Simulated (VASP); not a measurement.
Set up this calculation in VASP 6.6.1, as the native input.

* Task: single point
* Functional: LDA
* Potentials or basis: VASP PAW LDA potentials, release 64 (Th, As)
* Cutoff: 520 eV
* k mesh: 8 × 8 × 4
* Occupations: gaussian, width 0.05 eV
* Spin: no spin polarisation
* Dipole correction: no
* Further INCAR settings: ALGO = Normal; EDIFF = 1e-06; NBANDS = 25

The structure of ThAs lies in POSCAR:

```
ThAs
1.0
    4.1762945168      0.0000000000      0.0000000000
    0.0000000000      4.1762945168      0.0000000000
    0.0000000000      0.0000000000      7.6689265902
Th As
2 2
Direct
    0.0000000000      0.5000000000      0.0000000000
    0.5000000000      0.0000000000      0.5000000000
    0.0000000000      0.0000000000      0.2500000000
    0.0000000000      0.0000000000      0.7500000000
```

One way to write it, as run:

INCAR

```
  ALGO = Normal
  EDIFF = 1E-6
  ENCUT = 520
  GGA = CA
  ISIF = 2
  ISMEAR = 0
  LASPH = T
  LCHARG = F
  LREAL = F
  LWAVE = F
  NBANDS = 25
  NELM = 100
  PREC = Accurate
  SIGMA = 0.05
```

KPOINTS

```
k-points
0
Gamma
  8 8 4
```

Potentials or basis: VASP PAW LDA potentials, release 64 (Th, As).

Command:

```console
$ cat potpaw_LDA.64/Th/POTCAR potpaw_LDA.64/As/POTCAR > POTCAR
$ mpirun -np 1 vasp_std > vasp.out
```

Results of the run:

```
Pressure               : 0.2 GPa
Band gap on the k mesh : zero (bands 17 and 18 overlap by 1.57 eV)
```

Caveat: spin-orbit coupling is left out, which moves the levels of the heavy elements.

Wall time 95 s on 1 thread of AMD EPYC 9R45 96-Core Processor (Zen 5), on a shared host, peak memory 0.27 GiB.
